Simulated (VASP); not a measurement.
# Li7Nb8O24 (a cell with a defect) in VASP: notebook

Li7Nb8O24 (a cell with a defect) is run at these levels: PBEsol; tasks: single point.

All numbers are computed with VASP 6.6.1; they aren't measurements. Logs are shortened: lines on timing, memory, paths and dates and some standing lists are left out, and cuts for length are marked.

## 1. The cell of the first run

The cell holds a defect, 39 atoms: a = 7.609 Å, b = 7.609 Å, c = 7.609 Å, α = 86.28°, β = 86.28°, γ = 86.28°.

## 2. Single point, PBEsol

INCAR reads:

```
PREC     = Accurate       # precision mode
ENCUT    = 520            # plane-wave cutoff, eV
EDIFF    = 1E-6           # SCF threshold, eV
ISMEAR   = -1             # smearing method
SIGMA    = 0.05           # smearing width, eV
LREAL    = Auto         
LASPH    = T              # aspherical terms in the spheres
NELM     = 60             # most SCF steps
ALGO     = Normal         # electronic algorithm
ISIF     = 2              # what is computed and relaxed
LWAVE    = F              # write WAVECAR
LCHARG   = T              # write CHGCAR
GGA      = PS             # functional
LELF     = T              # ELF
LVHAR    = T            
NBANDS   = 160            # bands
NELECT   = 270.0
```

KPOINTS reads:

```
Automatic mesh
0
Gamma
  2 2 2
```

POSCAR reads:

```
Li7Nb8O24
1.0
   -5.2028130000     -3.0038450000      4.6691290000
    5.2028130000     -3.0038450000      4.6691290000
    0.0000000000      6.0076910000      4.6691290000
Li Nb O
7 8 24
Direct
    0.2302294008      0.3029208467      0.2408913350
    0.7788832264      0.8598394322      0.7466044549
    0.6702180666      0.7428134107      0.2124322869
    0.2428185396      0.2968662249      0.7963674199
    0.1781917093      0.7070978991      0.2017868035
    0.1897858529      0.7661086998      0.6714325142
    0.7545796352      0.2644793760      0.2440031146
   -0.0381137260      0.0195089485     -0.0446404231
    0.4952352470      0.5090162535      0.4492101622
    0.4506328193      0.5257844728     -0.0628850251
   -0.0375209858     -0.0079408337      0.4348492192
    0.4574956352      0.0158883739      0.4332733139
   -0.0517170145      0.5096331628     -0.0003147412
   -0.0098481424      0.4687198938      0.4937470346
    0.4630293703      0.0145412159     -0.0794235227
    0.5361265606      0.4339126237      0.1917620852
    0.2285471522      0.4912511933      0.3952704393
    0.4157198176      0.2517316058      0.5049728125
    0.7199110516      0.4311057457      0.4907669272
    0.4127689084      0.5536734537      0.6944669853
    0.5025400298      0.7396617561      0.3843542592
    0.0338618580      0.9289353500      0.2075495526
    0.7173471602      0.0264708977      0.4117079514
    0.9402795471      0.7253765706      0.5644386173
    0.2122214071      0.9283916788      0.4830516275
    0.9423451803      0.0402178119      0.7162763417
   -0.0090270863      0.2328036310      0.3852878011
    0.0436712625      0.3951734210      0.7182662038
    0.7256367239      0.5686255071      0.8756713904
    0.9182130158      0.2533803570      0.0688092805
    0.2117522217      0.5074384207      0.0001726479
    0.8946347747      0.5775178612      0.2356176998
    0.0015900742      0.7535678985      0.9285393507
    0.5496190595      0.9280297384      0.7005733073
    0.2190891400      0.0596369359      0.8877869933
    0.4455274709      0.7609722120      0.0186324563
    0.7165140018      0.9669746661      0.0190986883
    0.4186213981      0.0685607674      0.2142120345
    0.4690753827      0.2527500986      0.8817284149
```

Potentials or basis: VASP PAW PBE potentials, release 64 (Li_sv, Nb_sv, O).

Launch:

```console
$ cat potpaw_PBE.64/Li_sv/POTCAR potpaw_PBE.64/Nb_sv/POTCAR potpaw_PBE.64/O/POTCAR > POTCAR
$ mpirun -np 1 vasp_std > vasp.out
```

OUTCAR:

```text
PREC = Accurate
   ENCUT = 520
   EDIFF = 1E-6
   ISMEAR = -1
   LREAL = Auto
   LASPH = T
   NELM = 60
   ISIF = 2
   GGA = PS
   NELECT = 270.0

 ion  position               nearest neighbor table
   1  0.230  0.303  0.241-  17 1.91  27 2.14  38 2.23
   2  0.779  0.860  0.747-  34 1.84  26 1.90  24 2.07   8 2.59
   3  0.670  0.743  0.212-  21 1.77  32 2.06  37 2.21   9 2.79
   4  0.243  0.297  0.796-  28 1.77  39 1.88  35 1.91  10 2.74  15 2.79
   5  0.178  0.707  0.202-  22 1.95  17 2.17  31 2.22
   6  0.190  0.766  0.671-  25 1.84  24 2.16  20 2.27
   7  0.755  0.264  0.244-  30 1.77  16 2.08  27 2.15  23 2.17
   8  0.962  0.020  0.955-  26 1.83  37 1.96  30 2.03  35 2.03  33 2.05  22 2.09   2 2.59
   9  0.495  0.509  0.449-  21 1.80  19 1.81  20 1.97  16 2.07  18 2.10  17 2.11   3 2.79
  10  0.451  0.526  0.937-  31 1.86  20 1.88  36 1.93  39 2.14  16 2.14  29 2.16   4 2.74
  11  0.962  0.992  0.435-  22 1.86  27 1.87  23 1.88  25 1.98  26 2.19  24 2.21
  12  0.457  0.016  0.433-  38 1.73  18 1.91  23 1.98  25 2.03  21 2.16  34 2.24
  13  0.948  0.510  1.000-  32 1.91  33 1.96  29 2.00  31 2.00  30 2.01  28 2.41
  14  0.990  0.469  0.494-  28 1.83  17 1.93  27 2.02  24 2.06  19 2.10  32 2.23
  15  0.463  0.015  0.921-  39 1.82  35 1.90  34 1.90  36 2.03  37 2.12  38 2.30   4 2.79
  16  0.536  0.434  0.192-   9 2.07   7 2.08  10 2.14
  17  0.229  0.491  0.395-   1 1.91  14 1.93   9 2.11   5 2.17
  18  0.416  0.252  0.505-  12 1.91   9 2.10
  19  0.720  0.431  0.491-   9 1.81  14 2.10
  20  0.413  0.554  0.694-  10 1.88   9 1.97   6 2.27
  21  0.503  0.740  0.384-   3 1.77   9 1.80  12 2.16
  22  0.034  0.929  0.208-  11 1.86   5 1.95   8 2.09
  23  0.717  0.026  0.412-  11 1.88  12 1.98   7 2.17
  24  0.940  0.725  0.564-  14 2.06   2 2.07   6 2.16  11 2.21
  25  0.212  0.928  0.483-   6 1.84  11 1.98  12 2.03
  26  0.942  0.040  0.716-   8 1.83   2 1.90  11 2.19
  27  0.991  0.233  0.385-  11 1.87  14 2.02   1 2.14   7 2.15
  28  0.044  0.395  0.718-   4 1.77  14 1.83  13 2.41
  29  0.726  0.569  0.876-  13 2.00  10 2.16
  30  0.918  0.253  0.069-   7 1.77  13 2.01   8 2.03
  31  0.212  0.507  0.000-  10 1.86  13 2.00   5 2.22
  32  0.895  0.578  0.236-  13 1.91   3 2.06  14 2.23
  33  0.002  0.754  0.929-  13 1.96   8 2.05
  34  0.550  0.928  0.701-   2 1.84  15 1.90  12 2.24
  35  0.219  0.060  0.888-  15 1.90   4 1.91   8 2.03
  36  0.446  0.761  0.019-  10 1.93  15 2.03
  37  0.717  0.967  0.019-   8 1.96  15 2.12   3 2.21
  38  0.419  0.069  0.214-  12 1.73   1 2.23  15 2.30
  39  0.469  0.253  0.882-  15 1.82   4 1.88  10 2.14

  LATTYP: Found a trigonal (rhomboedric) cell.
 ALAT       =     7.6087524283
 COS(alpha) =     0.0648537807

  Lattice vectors:

 A1 = (  -5.2028130000,  -3.0038450000,   4.6691290000)
 A2 = (   5.2028130000,  -3.0038450000,   4.6691290000)
 A3 = (   0.0000000000,   6.0076910000,   4.6691290000)

Analysis of symmetry for initial positions (statically):
=====================================================================
 Subroutine PRICEL returns:
 Original cell was already a primitive cell.

 Routine SETGRP: Setting up the symmetry group for a
 trigonal (rhombohedral) supercell.

 Subroutine GETGRP returns: Found  1 space group operations
 (whereof  1 operations were pure point group operations)
 out of a pool of 12 trial point group operations.

The static configuration has the point symmetry C_1 .

Analysis of symmetry for dynamics (positions and initial velocities):
=====================================================================
 Subroutine PRICEL returns:
 Original cell was already a primitive cell.

 Routine SETGRP: Setting up the symmetry group for a
 trigonal (rhombohedral) supercell.

 Subroutine GETGRP returns: Found  1 space group operations
 (whereof  1 operations were pure point group operations)
 out of a pool of 12 trial point group operations.

The dynamic configuration has the point symmetry C_1 .

 Subroutine INISYM returns: Found  1 space group operations
 (whereof  1 operations are pure point group operations),
 and found     1 'primitive' translations

----------------------------------------------------------------------------------------

                                     Primitive cell

  volume of cell :     437.8274

  direct lattice vectors                    reciprocal lattice vectors
    -5.202813000 -3.003845000  4.669129000    -0.096101859 -0.055484437  0.071390906
     5.202813000 -3.003845000  4.669129000     0.096101859 -0.055484437  0.071390906
     0.000000000  6.007691000  4.669129000     0.000000000  0.110968874  0.071390895

  length of vectors
     7.608752428  7.608752428  7.608752642     0.131949807  0.131949807  0.131949804

  position of ions in fractional coordinates (direct lattice)
     0.230229401  0.302920847  0.240891335
     0.778883226  0.859839432  0.746604455
     0.670218067  0.742813411  0.212432287
     0.242818540  0.296866225  0.796367420
[... 56 lines left out ...]
   total plane-waves  NPLWV = 216000
   dimension x,y,z NGX =    60 NGY =   60 NGZ =   60
   dimension x,y,z NGXF=   120 NGYF=  120 NGZF=  120
   ions per type =               7   8  24
   NGX,Y,Z   is equivalent  to a cutoff of  13.11, 13.11, 13.11 a.u.
   NGXF,Y,Z  is equivalent  to a cutoff of  26.22, 26.22, 26.22 a.u.
 SYSTEM =  unknown system
   PREC   = accura    normal or accurate (medium, high low for compatibility)
   ISTART =      0    job   : 0-new  1-cont  2-samecut
   ICHARG =      2    charge: 1-file 2-atom 10-const
   ISPIN  =      1    spin polarized calculation?
   LNONCOLLINEAR =      F non collinear calculations
   LSORBIT =      F    spin-orbit coupling
   LASPH  =      T    aspherical Exc in radial PAW
   ENCUT  =  520.0 eV  38.22 Ry    6.18 a.u.  14.15 14.15 14.15*2*pi/ulx,y,z
   NELM   =     60;   NELMIN=  2; NELMDL= -5     # of ELM steps
   EDIFF  = 0.1E-05   stopping-criterion for ELM
   LREAL  =      T    real-space projection
   EDIFFG = 0.1E-04   stopping-criterion for IOM
   NSW    =      0    number of steps for IOM
[... 5 lines left out ...]
   TEBEG  =    0.0;   TEEND  =   0.0 temperature during run
   PSTRESS=    0.0 pullay stress
   NELECT =     270.0000    total number of electrons
   NUPDOWN=      -1.0000    fix difference up-down
   EMIN   =  10.00;   EMAX   =-10.00  energy-range for DOS
   EFERMI =   0.00;   METHOD = LEGACY
   ISMEAR =    -1;   SIGMA  =   0.05  broadening in eV -4-tet -1-fermi 0-gaus
   EFERMI_NEDOS =   21; number of points for ismear=-14 and -15
   IALGO  =     38    algorithm
   IMIX   =      4    mixing-type and parameters
     AMIX     =   0.40;   BMIX     =  1.00
     AMIX_MAG =   1.60;   BMIX_MAG =  1.00
  volume/ion in A,a.u.               =      11.23        75.76
  Fermi-wavevector in a.u.,A,eV,Ry     =   1.393462  2.633261 26.418925  1.941736
  Thomas-Fermi vector in A             =   2.517106
   LORBIT       =      0    0 simple, 1 ext, 2 COOP (PROOUT), +10 PAW based schemes
   GGA     = PS    functional components
   LHFCALC =     F    Hartree Fock is set to
   AEXX    =    0.0000 exact exchange contribution
   IVDW    =     0    specifies the selected vdW correction
   LEPSILON=     F    determine dielectric tensor
   LRPA    =     F    only Hartree local field effects (RPA)
 non-spin polarized calculation
  energy-cutoff  :      520.00
  volume of cell :      437.83
 maximum number of plane-waves:     11822
 NGX is ok and might be reduce to    60

 number of electron     269.9999980 magnetization

 Free energy of the ion-electron system (eV)
  ---------------------------------------------------
  ext. energy  EPLUGINS =         0.00000000
  ---------------------------------------------------
  free energy    TOTEN  =      -317.87186694 eV

  energy without entropy =     -317.87186694  energy(sigma->0) =     -317.87186694

 E-fermi :   4.6352     XC(G=0): -10.7807

 val. band max:        3.5788703253   @ k =   0.0000   0.0000   0.5000
 cond. band min:       5.6493345995   @ k =   0.0000   0.0000   0.0000
 fundamental gap:      2.0704642742
 Fermi energy:         4.6352055995

 k-point     1 :       0.0000    0.0000    0.0000
  band No.  band energies     occupation
      1     -51.3594      2.00000
      2     -51.3052      2.00000
      3     -51.1760      2.00000
      4     -51.1051      2.00000
      5     -51.0213      2.00000
      6     -50.9146      2.00000
[... 1189 lines left out ...]
    146       7.4812      0.00000
    147       7.5323      0.00000
 [bands above 147 left out]

------------------------ aborting loop because EDIFF is reached ----------------------------------------

  FORCE on cell =-STRESS in cart. coord.  units (eV):
  Direction    XX          YY          ZZ          XY          YZ          ZX
  --------------------------------------------------------------------------------------
  -------------------------------------------------------------------------------------
  Total        6.7163954     17.5929915      1.9410115     -1.1724710     -2.8898145     -4.8503381
  in kB       24.5778523     64.3794657      7.1029012     -4.2905185    -10.5749333    -17.7492371
  external PRESSURE =      32.0200731 kB  Pullay stress =       0.0000000 kB

 VOLUME and BASIS-vectors are now :
 -----------------------------------------------------------------------------
  energy-cutoff  :      520.00
  volume of cell :      437.83
      direct lattice vectors                 reciprocal lattice vectors
    -5.202813000 -3.003845000  4.669129000    -0.096101859 -0.055484437  0.071390906
     5.202813000 -3.003845000  4.669129000     0.096101859 -0.055484437  0.071390906
     0.000000000  6.007691000  4.669129000     0.000000000  0.110968874  0.071390895

 POSITION                                       TOTAL-FORCE (eV/Angst)
 -----------------------------------------------------------------------------------
      0.37820     -0.15430      3.61410        -0.671572     -0.026798      0.100377
      0.42120     -0.43710     11.13740        -0.951036      0.620005     -0.977610
      0.37770     -2.96830      7.58950        -0.322334     -1.425187     -0.147029
      0.28120      3.16320      6.23820        -0.593170     -0.461801     -0.346942
      2.75180     -1.44700      5.07570         0.030535     -0.168322      0.177370
      2.99850      1.16240      7.59820         0.110380      0.567548     -0.248864
[... 31 lines left out ...]
     -1.82130     -0.17650      3.27490         0.809501     -3.117425     -2.222935
     -1.12550      3.12890      7.48720         0.934675     -0.858317      2.260378
 -----------------------------------------------------------------------------------
    total drift:                                0.004249     -0.006410     -0.002135

  FREE ENERGIE OF THE ION-ELECTRON SYSTEM (eV)
  ---------------------------------------------------
  free  energy   TOTEN  =      -317.8718669423 eV

  energy  without entropy=     -317.8718669406  energy(sigma->0) =     -317.87186694
```

It took 15 min on 1 thread of Intel Xeon Platinum 8488C (Sapphire Rapids), shared host; peak memory 0.7 GiB.

Results:

* Free energy: -317.8719 eV
* Largest force: 4.966 eV/Å

Forces in eV/Å, atoms in the order of the input:
```
Li  -0.672 -0.027  0.100
Li  -0.951  0.620 -0.978
Li  -0.322 -1.425 -0.147
Li  -0.593 -0.462 -0.347
Li   0.031 -0.168  0.177
Li   0.110  0.568 -0.249
Li   0.816  0.931  0.021
Nb  -0.148  1.320 -0.218
Nb  -1.945  0.868 -2.963
Nb  -2.931 -0.704  3.946
Nb  -2.260  1.056  0.384
Nb   1.076  3.469  2.017
Nb   3.462 -0.319 -1.813
Nb   2.307  0.252  1.441
Nb  -2.285 -0.221 -0.137
O    0.855 -0.416 -0.312
O    2.297 -0.132 -0.624
O   -1.499  0.734 -0.797
O   -0.908  0.020  1.092
O    0.989  0.294  0.117
O    1.382 -0.768  1.250
O    0.064 -0.236 -0.445
O   -0.083 -0.457 -0.603
O   -0.655 -1.089 -0.939
O   -0.507 -0.129  1.481
O    0.634 -0.459 -0.792
O    0.159 -0.435  1.360
O    1.021  0.290  0.094
O   -1.289  1.465  0.851
O   -0.416 -2.202 -0.273
O   -0.493  1.755 -0.818
O   -1.081 -1.412 -0.877
O    0.226 -0.607  0.331
O    1.541  0.960  0.180
O   -0.039  1.039 -0.337
O    0.177  0.793 -1.173
O    0.185 -0.791 -0.040
O    0.810 -3.117 -2.223
O    0.935 -0.858  2.260
```

Caveat: the cell carries a net charge on a neutralising background, which shifts energy and pressure; the cell is charged against a uniform background, so pressure and absolute levels hang on convention; the cutoff is under 1.25 times the usual one of these potentials, so pressure, stress and relaxed cells hold a basis-set (Pulay) error; the atoms stand as in a frame of molecular dynamics; the PAW data sets were made with another functional, which shifts forces and pressure a little.

## 3. Single point, PBEsol

INCAR reads:

```
SYSTEM = Li7Nb8O24
PREC = Accurate
ENCUT = 520
EDIFF = 1E-6
ISMEAR = -1
SIGMA = 0.05
LREAL = Auto
LASPH = .True.
NELM = 80
ALGO = Normal
ISIF = 2
LWAVE = .False.
LCHARG = .False.
GGA = PS
NELECT = 270.0
NBANDS = 160
```

KPOINTS reads:

```
regular mesh
0
Gamma
  2 2 2
  0 0 0
```

POSCAR reads:

```
Li7Nb8O24
1.0
   -5.2028130000     -3.0038450000      4.6691290000
    5.2028130000     -3.0038450000      4.6691290000
    0.0000000000      6.0076910000      4.6691290000
Li Nb O
7 8 24
Direct
    0.3513742251      0.2394347801      0.1913711401
    0.8016741906      0.8327535317      0.7342367545
    0.7806387373      0.8051831520      0.2653370742
    0.2406495751      0.2344606154      0.7405769322
    0.1535402037      0.6953048222      0.1829319928
    0.1858299629      0.6843871857      0.6846552912
    0.7250536159      0.2109855531      0.2211359701
    0.0008743555      0.0099655914     -0.0205633878
    0.4802939856      0.5133530250      0.4333214882
    0.4864299417      0.5020368835     -0.0561944463
    0.0361183201      0.0192620541      0.4666441833
    0.4925111742      0.0101182840      0.4774248517
   -0.0232521050      0.5000032955     -0.0277166918
   -0.0389627707      0.5057233442      0.4995224313
    0.5026731752     -0.0164882862     -0.0186887029
    0.5472244975      0.4396865176      0.2060738007
    0.2413222409      0.5691641218      0.4109191714
    0.4318692716      0.2485453659      0.5150331644
    0.7406838227      0.4421337883      0.5037710439
    0.4463421888      0.5593003135      0.7081246693
    0.5238489222      0.7539744332      0.3877335397
    0.0397451147      0.9121962291      0.2437848827
    0.7460330278      0.0161394106      0.4251796352
    0.9625517618      0.7480524131      0.5497103292
    0.2540099727      0.9365253736      0.5383738357
    0.9385145890      0.0252394050      0.7355351026
    0.0532316909      0.2539692535      0.4462586409
    0.0591491247      0.4148605446      0.7409921008
    0.7361140902      0.5661099020      0.9319186070
    0.9479980076      0.2312511247      0.0716051491
    0.2493469604      0.4481240450     -0.0030802529
    0.9695571691      0.5356957176      0.2463586023
    0.0342442779      0.7424188749      0.9500614676
    0.5549229757      0.9514392448      0.7149300162
    0.2317247139      0.0645843612      0.9190996231
    0.4232749157      0.7481568594     -0.0192254428
    0.7505225370      0.9496263680      0.0321227885
    0.4625144300      0.0312285083      0.2158112420
    0.5332202297      0.2433193626      0.9314234989
```

Potentials or basis: VASP PAW PBE potentials, release 64 (Li_sv, Nb_sv, O).

Launch:

```console
$ cat potpaw_PBE.64/Li_sv/POTCAR potpaw_PBE.64/Nb_sv/POTCAR potpaw_PBE.64/O/POTCAR > POTCAR
$ mpirun -np 1 vasp_std > vasp.out
```

Wall time 24 min (1 thread of Intel Xeon (Emerald Rapids), shared host); peak memory 0.71 GiB.

It converged, with:

```
Free energy   : -318.9644 eV
Largest force : 4.254 eV/Å
```

Forces in eV/Å, atoms in the order of the input:
```
Li   1.632 -0.622  0.302
Li   0.395  0.336 -0.354
Li   0.161  0.112  0.169
Li  -0.010 -0.764  0.356
Li  -0.629  0.045  0.491
Li  -0.268 -0.414  0.565
Li   0.040 -0.250  0.050
Nb   0.182 -0.661 -0.652
Nb   1.550  0.295  1.025
Nb  -0.406 -0.462 -1.369
Nb   1.035  3.071 -2.756
Nb  -2.986  0.671  2.424
Nb  -0.912  1.324  0.407
Nb  -1.199 -1.699  0.610
Nb  -0.511 -2.925 -1.261
O   -0.550  0.604 -0.371
O   -0.451  0.870 -0.092
O    0.409 -0.309 -0.470
O    0.943  1.053 -0.510
O   -0.405 -0.771 -1.037
O   -1.304  0.229  0.454
O    0.278 -1.036  0.385
O    0.365 -1.038  0.312
O   -0.364  0.964 -0.568
O    0.070  0.643 -0.107
O   -0.269 -0.939  0.736
O   -0.496 -0.561  0.133
O    1.653 -0.311  0.133
O   -1.626 -1.003  0.860
O    1.794 -0.606  0.433
O    0.876  1.657 -0.050
O    0.889 -1.031 -1.087
O   -0.999 -0.082 -0.720
O    0.010  0.584  0.220
O   -1.514 -0.001  0.961
O    0.980  0.777  1.460
O    0.595  0.954 -1.166
O    1.256  1.035  0.544
O   -0.211  0.263 -0.460
```

Levels at points of the mesh, in eV from the Fermi level:
| k point | band 132 | band 133 | band 134 | band 135 | band 136 | band 137 | band 138 | band 139 |
| --- | --- | --- | --- | --- | --- | --- | --- | --- |
| (0.00, 0.00, 0.00) | -1.35 | -1.34 | -1.25 | -1.17 | 1.17 | 1.29 | 1.45 | 1.75 |
| (0.50, 0.00, 0.00) | -1.47 | -1.41 | -1.35 | -1.16 | 1.38 | 1.73 | 1.85 | 1.97 |
| (0.00, 0.50, 0.00) | -1.46 | -1.38 | -1.31 | -1.21 | 1.29 | 1.60 | 1.93 | 2.14 |
| (0.00, 0.00, 0.50) | -1.49 | -1.36 | -1.30 | -1.21 | 1.26 | 1.58 | 1.84 | 2.06 |
| (0.50, 0.50, 0.00) | -1.40 | -1.36 | -1.31 | -1.29 | 1.71 | 1.90 | 2.15 | 2.18 |
| (0.50, 0.00, 0.50) | -1.45 | -1.39 | -1.36 | -1.23 | 1.78 | 1.93 | 2.03 | 2.13 |
| (0.00, 0.50, 0.50) | -1.48 | -1.40 | -1.30 | -1.22 | 1.59 | 1.86 | 1.96 | 2.13 |
| (0.50, 0.50, 0.50) | -1.45 | -1.35 | -1.26 | -1.24 | 1.76 | 2.05 | 2.14 | 2.34 |

Caveat: the cell carries a net charge on a neutralising background, which shifts energy and pressure; the cell is charged against a uniform background, so pressure and absolute levels hang on convention; the cutoff is under 1.25 times the usual one of these potentials, so pressure, stress and relaxed cells hold a basis-set (Pulay) error; the PAW data sets were made with another functional, which shifts forces and pressure a little.
